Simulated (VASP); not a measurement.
Runs of VASP 6.6.1 on Be3Rh4. The structure is that of space group Pm-3m (No. 221), or close to it. The cells are those of the table. The cell was generated, and may not be a known phase.

```csv
task,cell,k mesh,cutoff (eV),gap on the mesh (eV),pressure (GPa),relaxed volume (Å³/atom)
relaxation of cell and atoms,"relaxed from a = 3.948 Å, 7 atoms",4 × 4 × 4,600,none,0.1,12.24
single point,"a = 4.411 Å, 7 atoms",8 × 8 × 8,520,none,(b),-
relaxation of cell and atoms,"relaxed from a = 4.406 Å, 7 atoms",8 × 8 × 8,600,none,0.0,12.27
single point,"a = 3.948 Å, 7 atoms",4 × 4 × 4,520,none,115.2,-
single point,"a = 4.406 Å, 7 atoms",4 × 4 × 4,600,none,(a),-
```

Alike in all rows: level PBE; potentials or basis VASP PAW PBE potentials, release 64 (Be, Rh_pv); no spin polarisation; smearing gaussian 0.1 eV.

Estimate the missing entries.

(a) 0.3; (b) 0.2.

Caveats: some runs use coarse meshes; the volume moved by over 15 % at a fixed basis, so the end points are rough (at least some runs).

A k mesh can miss the band edges, and the runs leave out spin-orbit coupling on Rh.

A gap of «none» marks levels without a gap at the run's occupations.

Wall times with 7 atoms in the input: PBE single point (3 runs), 40 s to 2 min each; PBE cell relaxation (2 runs), 2.1 to 4.3 min each. They ran on one MPI rank of Intel Xeon 8481C or Intel Xeon Platinum 8488C (Sapphire Rapids). The times give a sense of scale, and aren't a controlled comparison. The hosts were shared with other jobs, which can slow a run.
